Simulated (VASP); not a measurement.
Crystal: Mn.

```
Mn
1.0
    -1.43214    1.43214    1.43214
     1.43214   -1.43214    1.43214
     1.43214    1.43214   -1.43214
Mn
1
Direct
  0.00000 0.00000 0.00000
```

| Item | Value |
| --- | --- |
| Program | VASP 6.6.1 |
| Task | relaxation of cell and atoms |
| Functional | BLYP |
| Potentials or basis | VASP PAW PBE potentials, release 64 (Mn_pv) |
| Cutoff | 600 eV |
| k mesh | 15 × 15 × 15 |
| Occupations | fermi-dirac, width 0.1 eV |
| Spin | no spin polarisation |

At the start: pressure -10.5 GPa; volume 11.75 Å³/atom.

Task: Where does the relaxation end?

Result: Over 4 steps the energy falls by 18.5 meV/atom and the volume is 11.21 Å³/atom (-4.6 %); space group Im-3m (No. 229, to 0.05 Å).

Step by step:
```tsv
step	energy change (eV)	largest force (eV/Å)	pressure (GPa)	volume (Å³)
1	0.0000	0.0000	-10.46	11.75
2	0.0213	0.0000	18.91	10.49
3	-0.0185	0.0000	-0.23	11.22
4	-0.0185	0.0000	0.00	11.21
```

Final structure:
```cif
data_structure
_symmetry_space_group_name_H-M 'P 1'
_symmetry_Int_Tables_number 1
_cell_length_a 2.4417
_cell_length_b 2.4417
_cell_length_c 2.4417
_cell_angle_alpha 109.471
_cell_angle_beta 109.471
_cell_angle_gamma 109.471
_cell_volume 11.21
loop_
_atom_site_label
_atom_site_type_symbol
_atom_site_fract_x
_atom_site_fract_y
_atom_site_fract_z
_atom_site_occupancy
Mn1 Mn 0.00000 0.00000 0.00000 1
```

Caveat: the PAW data sets were made with another functional, which shifts forces and pressure a little; the run has no spin polarisation.

Timing: the BLYP cell relaxation behind this needed 46 s of wall time on one MPI rank of Intel Xeon Platinum 8375C (Ice Lake). The command was `mpirun -np 1 vasp_std > vasp.out`. The host was shared, so the time is rough.
